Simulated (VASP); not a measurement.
# Ti (P6_3/mmc) in VASP: single point with LDA

Aim: the single point of Ti with LDA.

Program: VASP 6.6.1. These are calculated values, not measurements. Logs are shortened: lines on timing, memory, paths and dates and some standing lists are left out, and cuts for length are marked.

**1. The cell of the first run**

Symmetry: P6_3/mmc, No. 194, hexagonal system. Conventional cell: a = 2.864 Å, b = 2.864 Å, c = 4.535 Å, α = 90.00°, β = 90.00°, γ = 120.00°. Ti (site symmetry -6m2) has 12 Ti at 2.81 to 2.86 Å within 3.7 Å.

**2. Single point, LDA**

INCAR reads:

```
SYSTEM = Ti
PREC     = Accurate       ! precision mode
ENCUT    = 500            ! plane-wave cutoff, eV
EDIFF    = 1E-6           ! SCF threshold, eV
ISMEAR   = 0              ! smearing method
SIGMA    = 0.1            ! smearing width, eV
LREAL    = .FALSE.        ! projectors in reciprocal space
LASPH    = .TRUE.         ! aspherical terms in the spheres
NELM     = 120            ! most SCF steps
ALGO     = Normal         ! electronic algorithm
ISIF     = 2              ! what is computed and relaxed
LWAVE    = .FALSE.        ! write WAVECAR
LCHARG   = .FALSE.        ! write CHGCAR
GGA      = CA             ! functional
NBANDS   = 19             ! bands
GGA_COMPAT= .FALSE.
```

KPOINTS reads:

```
Automatic mesh
0
G
  18 18 10
  0 0 0
```

POSCAR reads:

```
Ti
1.0
    2.8639733731      0.0000000000      0.0000000000
   -1.4319866865      2.4802736969      0.0000000000
    0.0000000000      0.0000000000      4.5347803102
Ti
2
Direct
    0.3333333333      0.6666666667      0.2500000000
    0.6666666667      0.3333333333      0.7500000000
```

Potentials or basis: VASP PAW LDA potentials, release 64 (Ti_sv).

Started as:

```sh
cat potpaw_LDA.64/Ti_sv/POTCAR > POTCAR
mpirun -np 1 vasp_std > vasp.out
```

OUTCAR:

```text
SYSTEM = Ti
   PREC = Accurate
   ENCUT = 500
   EDIFF = 1E-6
   ISMEAR = 0
   LREAL = .FALSE.
   LASPH = .TRUE.
   NELM = 120
   ISIF = 2
   GGA = CA

 ion  position               nearest neighbor table
   1  0.333  0.667  0.250-   2 2.81   2 2.81   2 2.81   2 2.81   2 2.81   2 2.81
   2  0.667  0.333  0.750-   1 2.81   1 2.81   1 2.81   1 2.81   1 2.81   1 2.81

  LATTYP: Found a hexagonal cell.
 ALAT       =     2.8639733731
 C/A-ratio  =     1.5833877343

  Lattice vectors:

 A1 = (   2.8639733731,   0.0000000000,   0.0000000000)
 A2 = (  -1.4319866865,   2.4802736969,   0.0000000000)
 A3 = (   0.0000000000,   0.0000000000,   4.5347803102)

Analysis of symmetry for initial positions (statically):
=====================================================================
 Subroutine PRICEL returns:
 Original cell was already a primitive cell.

 Routine SETGRP: Setting up the symmetry group for a
 hexagonal supercell.

 Subroutine GETGRP returns: Found 24 space group operations
 (whereof 12 operations were pure point group operations)
 out of a pool of 24 trial point group operations.

The static configuration has the point symmetry D_3d.
 The point group associated with its full space group is D_6h.

Analysis of symmetry for dynamics (positions and initial velocities):
=====================================================================
 Subroutine PRICEL returns:
 Original cell was already a primitive cell.

 Routine SETGRP: Setting up the symmetry group for a
 hexagonal supercell.

 Subroutine GETGRP returns: Found 24 space group operations
 (whereof 12 operations were pure point group operations)
 out of a pool of 24 trial point group operations.

The dynamic configuration has the point symmetry D_3d.
 The point group associated with its full space group is D_6h.

 Subroutine INISYM returns: Found 24 space group operations
 (whereof 12 operations are pure point group operations),
 and found     1 'primitive' translations

----------------------------------------------------------------------------------------

                                     Primitive cell

  volume of cell :      32.2125

  direct lattice vectors                    reciprocal lattice vectors
     2.863973373  0.000000000  0.000000000     0.349165257  0.201590655  0.000000000
    -1.431986686  2.480273697  0.000000000     0.000000000  0.403181311  0.000000000
[... 76 lines left out ...]
   PREC   = accura    normal or accurate (medium, high low for compatibility)
   ISTART =      0    job   : 0-new  1-cont  2-samecut
   ICHARG =      2    charge: 1-file 2-atom 10-const
   ISPIN  =      1    spin polarized calculation?
   LNONCOLLINEAR =      F non collinear calculations
   LSORBIT =      F    spin-orbit coupling
   LASPH  =      T    aspherical Exc in radial PAW
   ENCUT  =  500.0 eV  36.75 Ry    6.06 a.u.   5.22  5.22  8.27*2*pi/ulx,y,z
   NELM   =    120;   NELMIN=  2; NELMDL= -5     # of ELM steps
   EDIFF  = 0.1E-05   stopping-criterion for ELM
   LREAL  =      F    real-space projection
   EDIFFG = 0.1E-04   stopping-criterion for IOM
   NSW    =      0    number of steps for IOM
   IBRION =     -1    ionic relax: 0-MD 1-quasi-New 2-CG
   NFREE  =      0    steps in history (QN), initial steepest desc. (CG)
   ISIF   =      2    stress and relaxation
   ISYM   =      2    0-nonsym 1-usesym 2-fastsym
   POTIM  = 0.5000    time-step for ionic-motion
   TEBEG  =    0.0;   TEEND  =   0.0 temperature during run
   PSTRESS=    0.0 pullay stress
   NELECT =      24.0000    total number of electrons
   NUPDOWN=      -1.0000    fix difference up-down
   EMIN   =  10.00;   EMAX   =-10.00  energy-range for DOS
   EFERMI =   0.00;   METHOD = LEGACY
   ISMEAR =     0;   SIGMA  =   0.10  broadening in eV -4-tet -1-fermi 0-gaus
   EFERMI_NEDOS =   21; number of points for ismear=-14 and -15
   IALGO  =     38    algorithm
   IMIX   =      4    mixing-type and parameters
     AMIX     =   0.40;   BMIX     =  1.00
     AMIX_MAG =   1.60;   BMIX_MAG =  1.00
  volume/ion in A,a.u.               =      16.11       108.69
  Fermi-wavevector in a.u.,A,eV,Ry     =   1.484124  2.804588 29.968535  2.202625
  Thomas-Fermi vector in A             =   2.597700
   LORBIT       =      0    0 simple, 1 ext, 2 COOP (PROOUT), +10 PAW based schemes
   GGA     = CA    functional components
   LHFCALC =     F    Hartree Fock is set to
   AEXX    =    0.0000 exact exchange contribution
   IVDW    =     0    specifies the selected vdW correction
   LEPSILON=     F    determine dielectric tensor
   LRPA    =     F    only Hartree local field effects (RPA)
 non-spin polarized calculation
 Gauss-broadening in eV      SIGMA  =   0.10
  energy-cutoff  :      500.00
  volume of cell :       32.21
 maximum number of plane-waves:       840
 NGX is ok and might be reduce to    24

 number of electron      24.0000003 magnetization

 Free energy of the ion-electron system (eV)
  ---------------------------------------------------
  ext. energy  EPLUGINS =         0.00000000
  ---------------------------------------------------
  free energy    TOTEN  =       -17.10470574 eV

  energy without entropy =      -17.09485955  energy(sigma->0) =      -17.09978265

 E-fermi :   8.9177     XC(G=0): -12.1505

 val. band max:        8.9157874452   @ k =   0.3889   0.1667   0.3000
 cond. band min:       8.9212733786   @ k =   0.0556   0.0000   0.5000
 fundamental gap:      0.0054859333
 Fermi energy:         8.9176932733

 k-point     1 :       0.0000    0.0000    0.0000
  band No.  band energies     occupation
      1     -47.1383      2.00000
      2     -46.9425      2.00000
      3     -24.2138      2.00000
      4     -23.3805      2.00000
      5     -23.3805      2.00000
      6     -23.2829      2.00000
[... 505 lines left out ...]
      6     -23.5991      2.00000
[... 11 lines left out ...]
     18      12.7101      0.00000
     19      13.5798      0.00000

 [... further k-points ...]
[... 5 lines left out ...]
  --------------------------------------------------------------------------------------
  -------------------------------------------------------------------------------------
  Total       -0.0337438     -0.0337438     -0.0291564     -0.0000000      0.0000000      0.0000000
  in kB       -1.6783398     -1.6783398     -1.4501733     -0.0000000      0.0000000      0.0000000
  external PRESSURE =      -1.6022843 kB  Pullay stress =       0.0000000 kB

 VOLUME and BASIS-vectors are now :
 -----------------------------------------------------------------------------
  energy-cutoff  :      500.00
  volume of cell :       32.21
      direct lattice vectors                 reciprocal lattice vectors
     2.863973373  0.000000000  0.000000000     0.349165257  0.201590655  0.000000000
    -1.431986686  2.480273697  0.000000000     0.000000000  0.403181311  0.000000000
     0.000000000  0.000000000  4.534780310     0.000000000  0.000000000  0.220517849

 POSITION                                       TOTAL-FORCE (eV/Angst)
 -----------------------------------------------------------------------------------
     -0.00000      1.65352      1.13370        -0.000000      0.000000      0.000000
      1.43199      0.82676      3.40109         0.000000      0.000000      0.000000
 -----------------------------------------------------------------------------------
    total drift:                                0.000000     -0.000000      0.000000

  FREE ENERGIE OF THE ION-ELECTRON SYSTEM (eV)
  ---------------------------------------------------
  free  energy   TOTEN  =       -17.1047057443 eV

  energy  without entropy=      -17.0948595542  energy(sigma->0) =      -17.09978265
```

It took 99 s on 1 thread of Intel Xeon 8481C, shared host; peak memory 0.22 GiB.

Results:

- Free energy: -17.1047 eV
- Pressure: -0.2 GPa
- Band gap on the k mesh: zero (bands 12 and 13 overlap by 1.15 eV)
